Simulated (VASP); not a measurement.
# Mo18S35 (a cell with a defect) in VASP: further runs, part 2 of 2

VASP 6.6.1. The steps go on from the part before.

### Step 3. Single point, PBE

INCAR reads:

```
PREC = Accurate
ENCUT = 400
EDIFF = 1E-6
ISMEAR = -1
SIGMA = 0.01
LREAL = Auto
LASPH = T
NELM = 120
ALGO = Normal
ISIF = 2
LWAVE = F
LCHARG = F
GGA = PE
NBANDS = 263
GGA_COMPAT = F
```

KPOINTS reads:

```
regular mesh
0
Gamma
  1 1 1
```

POSCAR reads:

```
Mo18S35
1.0
    9.3669868000      0.0000000800      0.0000000000
   -4.6834934700      8.1120484800      0.0000000000
    0.0000000000      0.0000000000     12.0827026900
Mo S
18 35
Direct
    0.2243792343      0.1153537690      0.2495666038
    0.1114235992      0.2224053102      0.7511863276
    0.2279033958      0.4472419263      0.2523983371
    0.1114264824      0.5555494400      0.7511890702
    0.2243914635      0.7755953283      0.2495606033
    0.1111289724      0.8888292601      0.7513802004
    0.5558341136      0.1111978462      0.2474657414
    0.4444083898      0.2224084167      0.7511869873
    0.5527646370      0.4472257819      0.2524163283
    0.4444627638      0.5554967951      0.7502885250
    0.5527556150      0.7720856268      0.2524054412
    0.4444076950      0.8885361268      0.7511874302
    0.8887853015      0.1111880709      0.2474670737
    0.7777925379      0.2221542483      0.7514941268
    0.8887905598      0.4441499704      0.2474639276
    0.7775501568      0.5555449592      0.7511873219
    0.8846250398      0.7755933879      0.2495705406
    0.7775564922      0.8885335281      0.7511853291
    0.2221934529      0.1109632883      0.6219110412
    0.1102887056      0.2241657340      0.3789554360
    0.2223328368      0.1112393604      0.8803291201
    0.1171772033      0.2277948608      0.1200787618
    0.2218621038      0.4441933357      0.6216180322
    0.1102942053      0.5526928408      0.3789622311
    0.2238003880      0.4451597923      0.8805729848
    0.1171838955      0.5559514720      0.1200702413
    0.2221997799      0.7777656277      0.6219153207
    0.1111347193      0.8888452129      0.3772551737
    0.2223297703      0.7776290818      0.8803271874
    0.1111275109      0.8888453442      0.1221356220
    0.5556049461      0.1110676686      0.6221508728
    0.4472912854      0.2241572031      0.3789690119
    0.5550965869      0.1108167844      0.8803078636
    0.4440352090      0.2277960565      0.1200876212
    0.5557650110      0.4441982778      0.6216162904
    0.5547902646      0.4451640289      0.8805749964
    0.4444662329      0.5555108649      0.3816048345
    0.5557635683      0.7781008663      0.6216186138
    0.4473023078      0.8897008346      0.3789556043
    0.5547938299      0.7761615017      0.8805676579
    0.4440330380      0.8827998117      0.1200771577
    0.8888837366      0.1110632539      0.6221500155
    0.7778027464      0.2221758773      0.3763807634
    0.8891428821      0.1108119480      0.8803052216
    0.7778040674      0.2221757397      0.1173217956
    0.8888920193      0.4443420402      0.6221530419
    0.7758299638      0.5526816105      0.3789692247
    0.8891393437      0.4448484232      0.8803032380
    0.7721890929      0.5559529813      0.1200844852
    0.8889947256      0.7777607497      0.6219137739
    0.7758227757      0.8896944138      0.3789642549
    0.8887245670      0.7776244627      0.8803267163
    0.7721878904      0.8827949149      0.1200746365
```

Potentials or basis: VASP PAW PBE potentials, release 64 (Mo_sv, S).

Command:

```console
> cat potpaw_PBE.64/Mo_sv/POTCAR potpaw_PBE.64/S/POTCAR > POTCAR
> mpirun -np 1 vasp_gam > vasp.out
```

OUTCAR:

```text
PREC = Accurate
   ENCUT = 400
   EDIFF = 1E-6
   ISMEAR = -1
   LREAL = Auto
   LASPH = T
   NELM = 120
   ISIF = 2
   GGA = PE

 ion  position               nearest neighbor table
   1  0.224  0.115  0.250-  22 2.37  34 2.37  20 2.39  32 2.39  30 2.40  28 2.40   3 3.09   9 3.09
                            13 3.12   7 3.12  17 3.18   5 3.18
   2  0.111  0.222  0.751-  21 2.38  44 2.38  23 2.38  19 2.39  42 2.39  25 2.39   8 3.12  10 3.12
                             4 3.12   6 3.12  14 3.12  18 3.13
   3  0.228  0.447  0.252-  37 2.35  24 2.37  20 2.37  26 2.39  22 2.39  11 3.04   9 3.04   5 3.09
                             1 3.09  15 3.16  13 3.16
   4  0.111  0.556  0.751-  29 2.38  48 2.38  23 2.38  27 2.39  46 2.39  25 2.39  12 3.12  10 3.12
[... 588 lines left out ...]
  in kB       63.5396778     63.5413212     58.0787577      0.0008021     -0.0000810      0.0015645
  external PRESSURE =      61.7199189 kB  Pullay stress =       0.0000000 kB

 VOLUME and BASIS-vectors are now :
 -----------------------------------------------------------------------------
  energy-cutoff  :      400.00
  volume of cell :      918.11
      direct lattice vectors                 reciprocal lattice vectors
     9.366986800  0.000000080  0.000000000     0.106757917  0.061636713  0.000000000
    -4.683493470  8.112048480  0.000000000    -0.000000001  0.123273424  0.000000000
     0.000000000  0.000000000 12.082702690     0.000000000  0.000000000  0.082762940

 POSITION                                       TOTAL-FORCE (eV/Angst)
 -----------------------------------------------------------------------------------
      1.56150      0.93576      3.01544         0.001750     -0.000321     -0.005490
      0.00207      1.80416      9.07636        -0.000470     -0.000964      0.000406
      0.04011      3.62805      3.04965        -0.001456     -0.002855      0.007706
     -1.55818      4.50664      9.07639        -0.000433     -0.000568      0.000076
     -1.53062      6.29167      3.01537        -0.001289      0.000389     -0.004489
     -3.12188      7.21023      9.07870        -0.000437      0.000552      0.000798
[... 45 lines left out ...]
      4.68267      6.30813     10.63673         0.000281      0.000061     -0.013520
      3.09851      7.16128      1.45083         0.002711     -0.001789      0.010722
 -----------------------------------------------------------------------------------
    total drift:                                0.001509     -0.000673     -0.005962

  FREE ENERGIE OF THE ION-ELECTRON SYSTEM (eV)
  ---------------------------------------------------
  free  energy   TOTEN  =      -383.9948598182 eV

  energy  without entropy=     -383.9948598182  energy(sigma->0) =     -383.99485982
```

OSZICAR:

```text
N       E                     dE             d eps       ncg     rms          rms(c)
DAV:   1     0.573822366030E+04    0.57382E+04   -0.25008E+05   598   0.145E+03
DAV:   2     0.158847485859E+03   -0.55794E+04   -0.54249E+04   661   0.453E+02
DAV:   3    -0.381132253826E+03   -0.53998E+03   -0.52146E+03   668   0.123E+02
[... 12 lines left out ...]
DAV:  16    -0.383994854238E+03   -0.29834E-04   -0.27040E-04   676   0.405E-02    0.716E-02
DAV:  17    -0.383994855643E+03   -0.14046E-05   -0.61282E-05   660   0.202E-02    0.435E-02
DAV:  18    -0.383994858700E+03   -0.30571E-05   -0.83688E-06   556   0.645E-03    0.295E-02
DAV:  19    -0.383994860076E+03   -0.13762E-05   -0.50283E-06   500   0.569E-03    0.175E-02
DAV:  20    -0.383994859818E+03    0.25771E-06   -0.43937E-06   468   0.494E-03
   1 F= -.38399486E+03 E0= -.38399486E+03  d E =-.299384E-11
```

It took 15 min on 1 thread of Intel Xeon 8259CL, shared host; peak memory 0.62 GiB.

Results:

```yaml
Free_energy: -383.9949 eV
Pressure: 6.2 GPa
Largest_force: 0.014 eV/Å
```

Forces in eV/Å, atoms in the order of the input:
```
Mo   0.002  0.000 -0.005
Mo   0.000 -0.001  0.000
Mo  -0.001 -0.003  0.008
Mo   0.000 -0.001  0.000
Mo  -0.001  0.000 -0.004
Mo   0.000  0.001  0.001
Mo   0.001  0.001  0.001
Mo   0.000 -0.001  0.000
Mo   0.001 -0.001  0.007
Mo   0.000  0.000  0.006
Mo   0.001  0.002  0.007
Mo   0.000  0.001  0.001
Mo  -0.002  0.002  0.001
Mo   0.000  0.000  0.000
Mo   0.000 -0.002  0.002
Mo   0.001  0.000  0.000
Mo   0.001  0.000 -0.006
Mo   0.000  0.000  0.001
S    0.000  0.000  0.012
S    0.001  0.003 -0.011
S    0.000 -0.001 -0.014
S    0.003 -0.002  0.010
S    0.000  0.000  0.011
S    0.003 -0.001 -0.013
S    0.000  0.000 -0.011
S    0.000  0.004  0.010
S    0.000  0.000  0.012
S    0.000  0.000 -0.008
S    0.000  0.000 -0.013
S    0.000  0.001  0.013
S    0.000  0.000  0.012
S   -0.001  0.002 -0.013
S    0.000  0.000 -0.013
S   -0.003 -0.002  0.010
S    0.000  0.000  0.012
S    0.000  0.000 -0.011
S    0.000  0.000 -0.012
S    0.000 -0.001  0.011
S    0.002 -0.003 -0.011
S    0.000  0.000 -0.011
S   -0.003 -0.001  0.010
S    0.001  0.000  0.012
S    0.000  0.000 -0.011
S    0.000  0.000 -0.013
S    0.000  0.000  0.013
S   -0.001  0.000  0.012
S   -0.003  0.000 -0.012
S    0.000  0.001 -0.012
S    0.000  0.003  0.010
S    0.000  0.000  0.012
S   -0.002 -0.003 -0.012
S    0.000  0.000 -0.014
S    0.003 -0.002  0.011
```

Levels at points of the mesh, in eV from the Fermi level:
```csv
k point,band 229,band 230,band 231,band 232,band 233,band 234
"(0.00, 0.00, 0.00)",-0.83,-0.81,-0.28,0.27,0.27,0.95
```

Caveat: the k points lie up to 0.77 Å⁻¹ apart.

### Step 4. Single point, PBE

INCAR reads:

```
PREC = Accurate ; ENCUT = 400
EDIFF = 1E-6 ; ISMEAR = -1
SIGMA = 0.01 ; LREAL = Auto
LASPH = T ; NELM = 120
ALGO = Normal ; ISIF = 2
LWAVE = F ; LCHARG = T
GGA = PE ; LELF = T
LVHAR = T ; NBANDS = 263
GGA_COMPAT = F
```

KPOINTS reads:

```
Automatic mesh
0
Gamma
  1 1 1
```

POSCAR reads:

```
Mo18S35
1.0
    9.3669868000      0.0000000800      0.0000000000
   -4.6834934700      8.1120484800      0.0000000000
    0.0000000000      0.0000000000     12.0827026900
Mo S
18 35
Direct
    0.2242165384      0.1152070262      0.2510157767
    0.1112043607      0.2224272939      0.7493129006
    0.2278860496      0.4472141643      0.2483138977
    0.1111906059      0.5555920927      0.7493264737
    0.2242853184      0.7755489871      0.2510177630
    0.1109322264      0.8888973000      0.7491217182
    0.5557565527      0.1112091425      0.2531136517
    0.4442203890      0.2224460281      0.7493465851
    0.5527174333      0.4472560741      0.2481889257
    0.4442478808      0.5555468481      0.7501666831
    0.5526949394      0.7722039595      0.2481133631
    0.4442504533      0.8885824564      0.7492910512
    0.8887530086      0.1112090160      0.2531263144
    0.7776126354      0.2222512528      0.7490395346
    0.8887260028      0.4441273912      0.2530833604
    0.7773434832      0.5556386835      0.7493290394
    0.8844746767      0.7755259285      0.2510239702
    0.7773259679      0.8886055052      0.7492980861
    0.2221508884      0.1112802746      0.6201800369
    0.1170496650      0.2276114344      0.3805482199
    0.2219617579      0.1109677764      0.8785872890
    0.1103219444      0.2241905969      0.1216956204
    0.2235623442      0.4451900147      0.6199334861
    0.1170336329      0.5559635155      0.3805228944
    0.2216728478      0.4442347690      0.8788581721
    0.1102990440      0.5526457346      0.1216787368
    0.2221309539      0.7776743443      0.6201929479
    0.1110196811      0.8887406194      0.3784630076
    0.2220218630      0.7778498856      0.8785709847
    0.1109541957      0.8887025280      0.1233303540
    0.5549608369      0.1108992331      0.6202131421
    0.4439104629      0.2276963666      0.3804809336
    0.5554230581      0.1110667617      0.8783519112
    0.4470989495      0.2240818665      0.1216471213
    0.5546092024      0.4451869296      0.6199345620
    0.5555315472      0.4442922111      0.8788863942
    0.4443670267      0.5555357535      0.1190329711
    0.5545843501      0.7761907453      0.6198763797
    0.4439535451      0.8829054686      0.3804882167
    0.5555304643      0.7781019765      0.8788806836
    0.4471508609      0.8898153139      0.1215738761
    0.8889073434      0.1108865327      0.6201850854
    0.7777452062      0.2221903558      0.3832430640
    0.8886814629      0.1111163143      0.8783545596
    0.7777660561      0.2221549763      0.1241743705
    0.8889183791      0.4449449406      0.6202115696
    0.7721569205      0.5559264037      0.3804959965
    0.8886878156      0.4444697215      0.8783716088
    0.7758002437      0.5526632328      0.1215642756
    0.8885229960      0.7777054026      0.6201806990
    0.7721229889      0.8828550465      0.3804616498
    0.8888126615      0.7778899429      0.8785795920
    0.7758877621      0.8898260354      0.1215667585
```

Potentials or basis: VASP PAW PBE potentials, release 64 (Mo_sv, S).

Command:

```console
> cat potpaw_PBE.64/Mo_sv/POTCAR potpaw_PBE.64/S/POTCAR > POTCAR
> mpirun -np 1 vasp_gam > vasp.out
```

OUTCAR:

```text
PREC = Accurate
   ENCUT = 400
   EDIFF = 1E-6
   ISMEAR = -1
   LREAL = Auto
   LASPH = T
   NELM = 120
   ISIF = 2
   GGA = PE

 ion  position               nearest neighbor table
   1  0.224  0.115  0.251-  20 2.37  32 2.37  22 2.39  34 2.39  28 2.40  30 2.40   3 3.09   9 3.09
                            13 3.12   7 3.12   5 3.18  17 3.18
   2  0.111  0.222  0.749-  19 2.38  42 2.38  25 2.38  21 2.39  44 2.39  23 2.39   8 3.12  10 3.12
                             4 3.12   6 3.12  14 3.12  18 3.13
   3  0.228  0.447  0.248-  37 2.35  22 2.37  26 2.37  24 2.39  20 2.39   9 3.04  11 3.04   5 3.09
                             1 3.09  13 3.16  15 3.16
   4  0.111  0.556  0.749-  27 2.38  46 2.38  25 2.38  48 2.39  29 2.39  23 2.39  12 3.12  10 3.12
                             2 3.12   6 3.12  14 3.12  16 3.13
   5  0.224  0.776  0.251-  24 2.37  39 2.37  26 2.39  41 2.39  28 2.40  30 2.40  11 3.09   3 3.09
                            15 3.12   7 3.12   1 3.18  17 3.18
   6  0.111  0.889  0.749-  19 2.38  27 2.38  50 2.38  21 2.39  52 2.39  29 2.39   2 3.12   8 3.12
                            16 3.12   4 3.12  18 3.12  12 3.12
   7  0.556  0.111  0.253-  45 2.38  43 2.39  41 2.40  34 2.40  39 2.41  32 2.41  15 3.12  13 3.12
                             1 3.12   5 3.12  11 3.16   9 3.16
   8  0.444  0.222  0.749-  19 2.38  31 2.38  36 2.39  21 2.39  33 2.39  35 2.39   2 3.12  10 3.12
                            16 3.12   6 3.12  14 3.12  12 3.13
   9  0.553  0.447  0.248-  37 2.35  34 2.37  49 2.37  47 2.39  32 2.39   3 3.04  11 3.04  17 3.09
[... 52 lines left out ...]
  52  0.889  0.778  0.879-  18 2.39  16 2.39   6 2.39
  53  0.776  0.890  0.122-  11 2.37  17 2.39  13 2.40

  LATTYP: Found a hexagonal cell.
 ALAT       =     9.3669868000
 C/A-ratio  =     1.2899241718

  Lattice vectors:

 A1 = (   9.3669868000,   0.0000000800,   0.0000000000)
 A2 = (  -4.6834934700,   8.1120484800,   0.0000000000)
 A3 = (   0.0000000000,   0.0000000000,  12.0827026900)

Analysis of symmetry for initial positions (statically):
=====================================================================
 Subroutine PRICEL returns:
 Original cell was already a primitive cell.

 Routine SETGRP: Setting up the symmetry group for a
 hexagonal supercell.

 Subroutine GETGRP returns: Found  1 space group operations
[... 225 lines left out ...]
   LRPA    =     F    only Hartree local field effects (RPA)
 non-spin polarized calculation
  energy-cutoff  :      400.00
  volume of cell :      918.11
 maximum number of plane-waves:      8324
 NGX is ok and might be reduce to    64

 number of electron     462.0000001 magnetization

 Free energy of the ion-electron system (eV)
  ---------------------------------------------------
  ext. energy  EPLUGINS =         0.00000000
  ---------------------------------------------------
  free energy    TOTEN  =      -383.99481189 eV

  energy without entropy =     -383.99481189  energy(sigma->0) =     -383.99481189

 E-fermi :   8.2235     XC(G=0): -10.9985

 val. band max:        7.9378793458   @ k =   0.0000   0.0000   0.0000
 cond. band min:       8.4855193182   @ k =   0.0000   0.0000   0.0000
 fundamental gap:      0.5476399724
 Fermi energy:         8.2235485863

 k-point     1 :       0.0000    0.0000    0.0000
  band No.  band energies     occupation
      1     -53.4869      2.00000
      2     -53.4694      2.00000
      3     -53.4693      2.00000
      4     -53.4130      2.00000
      5     -53.4094      2.00000
      6     -53.3916      2.00000
[... 235 lines left out ...]
    242       9.4517      0.00000
    243       9.5120      0.00000
 [bands above 243 left out]

------------------------ aborting loop because EDIFF is reached ----------------------------------------

  FORCE on cell =-STRESS in cart. coord.  units (eV):
  Direction    XX          YY          ZZ          XY          YZ          ZX
  --------------------------------------------------------------------------------------
  -------------------------------------------------------------------------------------
  Total       36.4128978     36.4246540     33.2932759     -0.0041609     -0.0004637      0.0099695
  in kB       63.5435228     63.5640382     58.0995241     -0.0072612     -0.0008093      0.0173976
  external PRESSURE =      61.7356950 kB  Pullay stress =       0.0000000 kB

 VOLUME and BASIS-vectors are now :
 -----------------------------------------------------------------------------
  energy-cutoff  :      400.00
  volume of cell :      918.11
      direct lattice vectors                 reciprocal lattice vectors
     9.366986800  0.000000080  0.000000000     0.106757917  0.061636713  0.000000000
    -4.683493470  8.112048480  0.000000000    -0.000000001  0.123273424  0.000000000
     0.000000000  0.000000000 12.082702690     0.000000000  0.000000000  0.082762940

 POSITION                                       TOTAL-FORCE (eV/Angst)
 -----------------------------------------------------------------------------------
      1.56066      0.93456      3.03295         0.006734      0.005846      0.010329
     -0.00009      1.80434      9.05372         0.000208      0.000613     -0.001905
      0.04008      3.62782      3.00030        -0.004472      0.000910     -0.014250
     -1.56059      4.50699      9.05389         0.003653      0.002389     -0.001798
     -1.53140      6.29129      3.03297         0.000186      0.005737      0.005277
     -3.12404      7.21078      9.05141         0.000775     -0.001567     -0.003039
[... 45 lines left out ...]
      4.68225      6.31028     10.61562        -0.001213     -0.002054     -0.011002
      3.10024      7.21831      1.46885        -0.009474     -0.011884      0.017512
 -----------------------------------------------------------------------------------
    total drift:                                0.000750     -0.000503      0.003357

  FREE ENERGIE OF THE ION-ELECTRON SYSTEM (eV)
  ---------------------------------------------------
  free  energy   TOTEN  =      -383.9948118899 eV

  energy  without entropy=     -383.9948118899  energy(sigma->0) =     -383.99481189
```

It took 15 min on 1 thread of Intel Xeon 8259CL, shared host; peak memory 0.62 GiB.

What came out:

```yaml
Free_energy: -383.9948 eV
Pressure: 6.2 GPa
Largest_force: 0.023 eV/Å
```

Forces in eV/Å, atoms in the order of the input:
```
Mo   0.007  0.006  0.010
Mo   0.000  0.001 -0.002
Mo  -0.004  0.001 -0.014
Mo   0.004  0.002 -0.002
Mo   0.000  0.006  0.005
Mo   0.001 -0.002 -0.003
Mo   0.002  0.003 -0.007
Mo  -0.001  0.000 -0.004
Mo   0.002 -0.010 -0.013
Mo   0.002 -0.001  0.000
Mo   0.005  0.007 -0.007
Mo  -0.005 -0.001  0.002
Mo  -0.003  0.000 -0.007
Mo   0.001  0.000 -0.004
Mo  -0.004  0.000  0.000
Mo   0.002 -0.001  0.000
Mo   0.006  0.006 -0.001
Mo   0.002 -0.002  0.001
S    0.000  0.001  0.015
S    0.002  0.005 -0.009
S    0.000  0.004 -0.010
S   -0.004  0.005  0.006
S   -0.003 -0.001  0.010
S    0.006  0.000 -0.007
S   -0.001  0.000 -0.009
S    0.004 -0.005  0.007
S    0.000  0.000  0.011
S   -0.005 -0.001 -0.014
S    0.002 -0.002 -0.011
S   -0.001  0.003  0.005
S   -0.003  0.000  0.012
S   -0.004  0.005 -0.010
S   -0.002  0.003 -0.009
S    0.003  0.010  0.010
S   -0.002  0.000  0.011
S    0.002 -0.002 -0.011
S    0.003 -0.001  0.010
S    0.001  0.002  0.014
S    0.002 -0.008 -0.011
S    0.001  0.002 -0.013
S    0.009 -0.010  0.014
S    0.002  0.001  0.016
S   -0.001 -0.001 -0.013
S    0.001  0.000 -0.011
S   -0.003  0.001  0.013
S    0.001 -0.001  0.013
S   -0.004  0.001 -0.009
S    0.001 -0.003 -0.011
S   -0.012 -0.002  0.020
S    0.000  0.000  0.013
S    0.000 -0.007 -0.006
S   -0.001 -0.002 -0.011
S   -0.009 -0.012  0.018
```

Caveat: the k points lie up to 0.77 Å⁻¹ apart.
